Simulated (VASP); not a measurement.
# Te2Mo (CdI2 type) (P-3m1) in VASP: a series of runs

Te2Mo (CdI2 type) is run at these levels: PBE; tasks: electric field gradients.

All numbers are computed with VASP 6.6.1; they aren't measurements. Logs are shortened: lines on timing, memory, paths and dates and some standing lists are left out, and cuts for length are marked.

## 1. The cell of the first run

Symmetry: P-3m1, No. 164, trigonal system. Conventional cell: a = 3.509 Å, b = 3.509 Å, c = 7.901 Å, α = 90.00°, β = 90.00°, γ = 120.00°. Mo (site symmetry -3m) has 6 Te at 2.75 Å and 6 Mo at 3.51 Å within 3.6 Å. Te (site symmetry 3m) has 3 Mo at 2.75 Å and 6 Te at 3.51 Å within 3.6 Å.

## 2. Electric field gradients, PBE

Contents of INCAR:

```
SYSTEM = Te2Mo
ALGO = Normal
EDIFF = 1E-8
ENCUT = 520
GGA = PE
ISIF = 2
ISMEAR = -1
LASPH = .TRUE.
LCHARG = .FALSE.
LEFG = .TRUE.
LREAL = .FALSE.
LWAVE = .FALSE.
NBANDS = 20
NELM = 80
PREC = Accurate
SIGMA = 0.05
```

Contents of KPOINTS:

```
k-points
0
G
  12 12 7
  0 0 0
```

Contents of POSCAR:

```
Te2Mo
1.0
    3.5090815790      0.0000000000      0.0000000000
   -1.7545407895      3.0389537914      0.0000000000
    0.0000000000      0.0000000000      7.9013555158
Mo Te
1 2
Direct
    0.0000000000      0.0000000000      0.0000000000
    0.3333333333      0.6666666667      0.2353884260
    0.6666666667      0.3333333333      0.7646115740
```

Potentials or basis: VASP PAW PBE potentials, release 64 (Mo_sv, Te).

The run is started by

```bash
cat potpaw_PBE.64/Mo_sv/POTCAR potpaw_PBE.64/Te/POTCAR > POTCAR
mpirun -np 1 vasp_std > vasp.out
```

OUTCAR:

```text
SYSTEM = Te2Mo
   EDIFF = 1E-8
   ENCUT = 520
   GGA = PE
   ISIF = 2
   ISMEAR = -1
   LASPH = .TRUE.
   LREAL = .FALSE.
   NELM = 80
   PREC = Accurate

 ion  position               nearest neighbor table
   1  0.000  0.000  0.000-   2 2.75   3 2.75   3 2.75   2 2.75   3 2.75   2 2.75
   2  0.333  0.667  0.235-   1 2.75   1 2.75   1 2.75
   3  0.667  0.333  0.765-   1 2.75   1 2.75   1 2.75

  LATTYP: Found a hexagonal cell.
 ALAT       =     3.5090815790
 C/A-ratio  =     2.2516876105

  Lattice vectors:

 A1 = (   3.5090815790,   0.0000000000,   0.0000000000)
 A2 = (  -1.7545407895,   3.0389537914,   0.0000000000)
 A3 = (   0.0000000000,   0.0000000000,   7.9013555158)

Analysis of symmetry for initial positions (statically):
=====================================================================
 Subroutine PRICEL returns:
 Original cell was already a primitive cell.

 Routine SETGRP: Setting up the symmetry group for a
 hexagonal supercell.

 Subroutine GETGRP returns: Found 12 space group operations
 (whereof 12 operations were pure point group operations)
 out of a pool of 24 trial point group operations.

The static configuration has the point symmetry D_3d.

Analysis of symmetry for dynamics (positions and initial velocities):
=====================================================================
 Subroutine PRICEL returns:
 Original cell was already a primitive cell.

 Routine SETGRP: Setting up the symmetry group for a
 hexagonal supercell.

 Subroutine GETGRP returns: Found 12 space group operations
 (whereof 12 operations were pure point group operations)
 out of a pool of 24 trial point group operations.

The dynamic configuration has the point symmetry D_3d.

 Subroutine INISYM returns: Found 12 space group operations
 (whereof 12 operations are pure point group operations),
 and found     1 'primitive' translations

----------------------------------------------------------------------------------------

                                     Primitive cell

  volume of cell :      84.2596

  direct lattice vectors                    reciprocal lattice vectors
     3.509081579  0.000000000  0.000000000     0.284974851  0.164530307  0.000000000
[... 121 lines left out ...]
  volume of cell :       84.26
 maximum number of plane-waves:      2309
 NGX is ok and might be reduce to    28

 number of electron      25.9999999 magnetization

 Free energy of the ion-electron system (eV)
  ---------------------------------------------------
  ext. energy  EPLUGINS =         0.00000000
  ---------------------------------------------------
  free energy    TOTEN  =       -17.52757081 eV

  energy without entropy =      -17.51835624  energy(sigma->0) =      -17.52296352

 E-fermi :   7.2258     XC(G=0):  -9.7027

 val. band max:        7.1999096195   @ k =   0.2500   0.2500   0.0000
 cond. band min:       7.2286859542   @ k =   0.2500   0.1667   0.4286
 fundamental gap:      0.0287763347
 Fermi energy:         7.2257779936

 k-point     1 :       0.0000    0.0000    0.0000
  band No.  band energies     occupation
      1     -54.1216      2.00000
      2     -28.2298      2.00000
      3     -28.1724      2.00000
      4     -28.1724      2.00000
      5      -6.0437      2.00000
      6      -5.1742      2.00000
[... 541 lines left out ...]
     19      13.9636      0.00000
     20      14.7474      0.00000

 [... further k-points ...]
[... 5 lines left out ...]
  --------------------------------------------------------------------------------------
  -------------------------------------------------------------------------------------
  Total       -0.0010576     -0.0010576      0.0371905      0.0000000      0.0000000      0.0000000
  in kB       -0.0201091     -0.0201091      0.7071699      0.0000000      0.0000000      0.0000000
  external PRESSURE =       0.2223172 kB  Pullay stress =       0.0000000 kB

 VOLUME and BASIS-vectors are now :
 -----------------------------------------------------------------------------
  energy-cutoff  :      520.00
  volume of cell :       84.26
      direct lattice vectors                 reciprocal lattice vectors
     3.509081579  0.000000000  0.000000000     0.284974851  0.164530307  0.000000000
    -1.754540790  3.038953791  0.000000000     0.000000000  0.329060614  0.000000000
     0.000000000  0.000000000  7.901355516     0.000000000  0.000000000  0.126560563

 POSITION                                       TOTAL-FORCE (eV/Angst)
 -----------------------------------------------------------------------------------
      0.00000      0.00000      0.00000         0.000000      0.000000      0.000000
     -0.00000      2.02597      1.85989        -0.000000      0.000000      0.012208
      1.75454      1.01298      6.04147         0.000000     -0.000000     -0.012208
 -----------------------------------------------------------------------------------
    total drift:                                0.000000      0.000000     -0.000000

  FREE ENERGIE OF THE ION-ELECTRON SYSTEM (eV)
  ---------------------------------------------------
  free  energy   TOTEN  =       -17.5275708087 eV

  energy  without entropy=      -17.5183562382  energy(sigma->0) =      -17.52296352

 Electric field gradients (V/A^2)
---------------------------------------------------------------------
 ion       V_xx      V_yy      V_zz      V_xy      V_xz      V_yz
---------------------------------------------------------------------
   1      34.790    34.791   -69.581     0.001     0.000    -0.000
   2     114.719   114.719  -229.439     0.000     0.000    -0.000
   3     114.719   114.719  -229.439     0.000     0.000    -0.000
---------------------------------------------------------------------

 Electric field gradients after diagonalization (V/A^2)
 (convention: |V_zz| > |V_xx| > |V_yy|)
----------------------------------------------------------------------
 ion       V_xx      V_yy      V_zz     asymmetry (V_yy - V_xx)/ V_zz
----------------------------------------------------------------------
   1      34.791    34.790   -69.581       0.000
   2     114.720   114.719  -229.439       0.000
   3     114.720   114.719  -229.439       0.000
----------------------------------------------------------------------

           NMR quadrupolar parameters

 Cq : quadrupolar parameter    Cq=e*Q*V_zz/h
 eta: asymmetry parameters     (V_yy - V_xx)/ V_zz
 Q  : nuclear electric quadrupole moment in mb (millibarn)
----------------------------------------------------------------------
 ion       Cq(MHz)       eta       Q (mb)
----------------------------------------------------------------------
   1      -0.168       0.000       1.000
   2      -0.555       0.000       1.000
   3      -0.555       0.000       1.000
----------------------------------------------------------------------
```

stdout:

```text
POSCAR found type information on POSCAR MoTe
 POSCAR found :  2 types and       3 ions
 scaLAPACK will be used
 LDA part: xc-table for (Slater+PW92), standard interpolation
 POSCAR, INCAR and KPOINTS ok, starting setup
 FFT: planning ... GRIDC
 FFT: planning ... GRID_SOFT
 FFT: planning ... GRID
 WAVECAR not read
 entering main loop
ion   1

ion   2

ion   3
```

Wall time 2.1 min (1 thread of AMD EPYC 9R45 (Zen 5), shared host); peak memory 0.3 GiB.

What came out:

* Free energy: -17.5276 eV
* Pressure: 0.0 GPa
* Largest force: 0.012 eV/Å
* Band gap on the k mesh: zero (bands 13 and 14 overlap by 0.28 eV)
* Largest electric field gradient by atom: Mo -69.6; Te -229.4 V/Å²

Forces in eV/Å, atoms in the order of the input:
```
Mo   0.000  0.000  0.000
Te   0.000  0.000  0.012
Te   0.000  0.000 -0.012
```

Electric field gradients, principal values (V/Å²):
```tsv
atom	least	middle	greatest (by size)
1 Mo	34.790	34.791	-69.581
2 Te	114.719	114.720	-229.439
3 Te	114.719	114.720	-229.439
```

Caveat: without QUAD_EFG the Cq values of the log hold for a quadrupole moment of 1 mb, not for the nuclei; spin-orbit coupling is left out, which moves the levels of the heavy elements; this functional lacks dispersion, which binds layers or chains, so the pressure and a relaxed spacing across them are unreliable.

## 3. Electric field gradients, PBE

Contents of INCAR:

```
ALGO = Normal
EDIFF = 1E-8
ENCUT = 520
GGA = PE
ISIF = 2
ISMEAR = -1
LASPH = True
LCHARG = False
LEFG = True
LREAL = False
LWAVE = False
NBANDS = 20
NELM = 100
PREC = Accurate
SIGMA = 0.05
```

Contents of KPOINTS:

```
k-points
0
Gamma
  12 12 7
```

POSCAR is that of step 2.

Potentials or basis: VASP PAW PBE potentials, release 64 (Mo_sv, Te).

The run is started by

```bash
cat potpaw_PBE.64/Mo_sv/POTCAR potpaw_PBE.64/Te/POTCAR > POTCAR
mpirun -np 1 vasp_std > vasp.out
```

OUTCAR:

```text
EDIFF = 1E-8
   ENCUT = 520
   GGA = PE
   ISIF = 2
   ISMEAR = -1
   LASPH = True
   LREAL = False
   NELM = 100
   PREC = Accurate

 ion  position               nearest neighbor table
   1  0.000  0.000  0.000-   2 2.75   3 2.75   3 2.75   2 2.75   3 2.75   2 2.75
   2  0.333  0.667  0.235-   1 2.75   1 2.75   1 2.75
   3  0.667  0.333  0.765-   1 2.75   1 2.75   1 2.75

  LATTYP: Found a hexagonal cell.
 ALAT       =     3.5090815790
 C/A-ratio  =     2.2516876105

  Lattice vectors:

 A1 = (   3.5090815790,   0.0000000000,   0.0000000000)
 A2 = (  -1.7545407895,   3.0389537914,   0.0000000000)
 A3 = (   0.0000000000,   0.0000000000,   7.9013555158)

Analysis of symmetry for initial positions (statically):
=====================================================================
 Subroutine PRICEL returns:
 Original cell was already a primitive cell.

 Routine SETGRP: Setting up the symmetry group for a
 hexagonal supercell.

 Subroutine GETGRP returns: Found 12 space group operations
 (whereof 12 operations were pure point group operations)
 out of a pool of 24 trial point group operations.

The static configuration has the point symmetry D_3d.

Analysis of symmetry for dynamics (positions and initial velocities):
=====================================================================
 Subroutine PRICEL returns:
 Original cell was already a primitive cell.

 Routine SETGRP: Setting up the symmetry group for a
 hexagonal supercell.

 Subroutine GETGRP returns: Found 12 space group operations
 (whereof 12 operations were pure point group operations)
[... 157 lines left out ...]
 Fermi energy:         7.2257779936

 k-point     1 :       0.0000    0.0000    0.0000
  band No.  band energies     occupation
      1     -54.1216      2.00000
      2     -28.2298      2.00000
      3     -28.1724      2.00000
      4     -28.1724      2.00000
      5      -6.0437      2.00000
      6      -5.1742      2.00000
[... 541 lines left out ...]
     19      13.9636      0.00000
     20      14.7474      0.00000

 [... further k-points ...]
[... 5 lines left out ...]
  --------------------------------------------------------------------------------------
  -------------------------------------------------------------------------------------
  Total       -0.0010576     -0.0010576      0.0371905      0.0000000      0.0000000      0.0000000
  in kB       -0.0201091     -0.0201091      0.7071699      0.0000000      0.0000000      0.0000000
  external PRESSURE =       0.2223172 kB  Pullay stress =       0.0000000 kB

 VOLUME and BASIS-vectors are now :
 -----------------------------------------------------------------------------
  energy-cutoff  :      520.00
  volume of cell :       84.26
      direct lattice vectors                 reciprocal lattice vectors
     3.509081579  0.000000000  0.000000000     0.284974851  0.164530307  0.000000000
    -1.754540790  3.038953791  0.000000000     0.000000000  0.329060614  0.000000000
     0.000000000  0.000000000  7.901355516     0.000000000  0.000000000  0.126560563

 POSITION                                       TOTAL-FORCE (eV/Angst)
 -----------------------------------------------------------------------------------
      0.00000      0.00000      0.00000         0.000000      0.000000      0.000000
     -0.00000      2.02597      1.85989        -0.000000      0.000000      0.012208
      1.75454      1.01298      6.04147         0.000000     -0.000000     -0.012208
 -----------------------------------------------------------------------------------
    total drift:                                0.000000      0.000000     -0.000000

  FREE ENERGIE OF THE ION-ELECTRON SYSTEM (eV)
  ---------------------------------------------------
  free  energy   TOTEN  =       -17.5275708087 eV

  energy  without entropy=      -17.5183562382  energy(sigma->0) =      -17.52296352

 Electric field gradients (V/A^2)
---------------------------------------------------------------------
 ion       V_xx      V_yy      V_zz      V_xy      V_xz      V_yz
---------------------------------------------------------------------
   1      34.790    34.791   -69.581     0.001     0.000    -0.000
   2     114.719   114.719  -229.439     0.000     0.000    -0.000
   3     114.719   114.719  -229.439     0.000     0.000    -0.000
---------------------------------------------------------------------

 Electric field gradients after diagonalization (V/A^2)
 (convention: |V_zz| > |V_xx| > |V_yy|)
----------------------------------------------------------------------
 ion       V_xx      V_yy      V_zz     asymmetry (V_yy - V_xx)/ V_zz
----------------------------------------------------------------------
   1      34.791    34.790   -69.581       0.000
   2     114.720   114.719  -229.439       0.000
   3     114.720   114.719  -229.439       0.000
----------------------------------------------------------------------

           NMR quadrupolar parameters

 Cq : quadrupolar parameter    Cq=e*Q*V_zz/h
 eta: asymmetry parameters     (V_yy - V_xx)/ V_zz
 Q  : nuclear electric quadrupole moment in mb (millibarn)
----------------------------------------------------------------------
 ion       Cq(MHz)       eta       Q (mb)
----------------------------------------------------------------------
   1      -0.168       0.000       1.000
   2      -0.555       0.000       1.000
   3      -0.555       0.000       1.000
----------------------------------------------------------------------
```

stdout:

```text
POSCAR found type information on POSCAR MoTe
 POSCAR found :  2 types and       3 ions
 scaLAPACK will be used
 LDA part: xc-table for (Slater+PW92), standard interpolation
 POSCAR, INCAR and KPOINTS ok, starting setup
 FFT: planning ... GRIDC
 FFT: planning ... GRID_SOFT
 FFT: planning ... GRID
 WAVECAR not read
 entering main loop
ion   1

ion   2

ion   3
```

It took 2.2 min on 1 thread of AMD EPYC 9R45 (Zen 5), shared host; peak memory 0.3 GiB.

What came out:

```
Free energy                             : -17.5276 eV
Pressure                                : 0.0 GPa
Largest force                           : 0.012 eV/Å
Band gap on the k mesh                  : zero (bands 13 and 14 overlap by 0.28 eV)
Largest electric field gradient by atom : Mo -69.6; Te -229.4 V/Å²
```

Forces on the atoms (eV/Å):
```
Mo   0.000  0.000  0.000
Te   0.000  0.000  0.012
Te   0.000  0.000 -0.012
```

Electric field gradients, principal values (V/Å²):
```
atom    least   middle  greatest (by size)
1 Mo   34.790   34.791             -69.581
2 Te  114.719  114.720            -229.439
3 Te  114.719  114.720            -229.439
```

Caveat: without QUAD_EFG the Cq values of the log hold for a quadrupole moment of 1 mb, not for the nuclei; spin-orbit coupling is left out, which moves the levels of the heavy elements; this functional lacks dispersion, which binds layers or chains, so the pressure and a relaxed spacing across them are unreliable.

The gap in the log of VASP goes by the Fermi energy; the results here count the filled bands.